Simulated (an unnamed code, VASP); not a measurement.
**One calculation of InGa3Se2, two programs**

INCAR

```
PREC = Accurate
ENCUT = 600
EDIFF = 1E-6
ISMEAR = 0
SIGMA = 0.1
LREAL = F
LASPH = T
NELM = 80
ALGO = Normal
ISIF = 3
LWAVE = F
LCHARG = F
GGA = PE
IBRION = 2
NSW = 90
EDIFFG = -0.04
```

File KPOINTS:

```
regular mesh
0
Gamma
  3 3 4
```

The input POSCAR:

```
InGa3Se2
1.0
    5.9468192300      0.0000000000      0.0000000000
   -2.9734096100      5.1500965200      0.0000000000
    0.0000000000      0.0000000000      4.1768647600
In Ga Se
1 3 2
Direct
    0.0000000000      0.0000000000      0.8888130200
    0.5000000000      0.5000000000      0.4595159900
    0.5000000000      0.0000000000      0.4595159900
    0.0000000000      0.5000000000      0.4595159900
    0.6666666700      0.3333333300      0.9631379800
    0.3333333300      0.6666666700      0.9631379800
```

Input for the unnamed code:

```yaml
crystal:
  lattice:
    - [5.94681923, 0.0, 0.0]
    - [-2.97340961, 5.15009652, 0.0]
    - [0.0, 0.0, 4.17686476]
  atoms:
    - { symbol: In, position: [0.0, 0.0, 0.88881302] }
    - { symbol: Ga, position: [0.5, 0.5, 0.45951599] }
    - { symbol: Ga, position: [0.5, 0.0, 0.45951599] }
    - { symbol: Ga, position: [0.0, 0.5, 0.45951599] }
    - { symbol: Se, position: [0.66666667, 0.33333333, 0.96313798] }
    - { symbol: Se, position: [0.33333333, 0.66666667, 0.96313798] }
basis:
  ecutwfc: 420
kpoints:
  mp_grid: { grid: [3, 3, 4] }
hamiltonian:
  xc: pbe
scf:
  occupations: { method: gaussian, width: 0.1 }
  lower_state_search: "off"
output:
  forces: true
  stress: true
  eigenvalues: true
relax:
  adjacent_minimum: "off"
  f_tol: 0.04
  max_steps: 70
  cell: { stress_tol: 0.4 }
```

Change from the starting cell: species swapped into the ErCo3Ge2 type (P6mm, No. 183).

Alike in both runs: task relaxation of cell and atoms; functional PBE; k mesh 3 × 3 × 4; occupations gaussian, width 0.1 eV; no spin polarisation.

```csv
,VASP,unnamed code
version,VASP 6.6.1,unnamed code
potentials or method,"VASP PAW PBE potentials, release 64 (In_d, Ga_d, Se)","scalar-relativistic, plane waves, PAW"
plane-wave cutoff (eV),600,420
valence electrons in the cell,64,84
```

|  | VASP | unnamed code | unnamed code less VASP |
| --- | --- | --- | --- |
| gap on the k mesh at the Fermi level, each at its own relaxed structure (eV) | none | none | - |
| relaxed volume (Å³/atom) | 25.05 | 25.14 | +0.085 |
| relaxed length of the cell vector where the two differ most in proportion (Å) | 4.321 | 4.299 | -0.0218 |

A gap of «none» marks a metal or a gap that the smearing closes. VASP's potentials hold 64 valence electrons a cell and the unnamed code's 84, so a difference there can come from the potentials and not from the codes.

The k mesh is coarse, so the values compare programs but aren't converged. Noted on VASP's run: the volume moved by over 15 %.

Time and hardware:

- unnamed code: 31 s of wall time on 1 thread of an Intel Xeon Platinum 8488C (Sapphire Rapids), started by `dft run input.yaml --threads 1 --pin off --max-ram 2560MiB --backend cpu --events-out ev --progress --plain --runs-dir out`.

Each run was timed once on a shared host, so it is rough. The unnamed code's time covers its whole relaxation, of 5 steps. The unnamed code was a development build. These times show the scale of the cost.
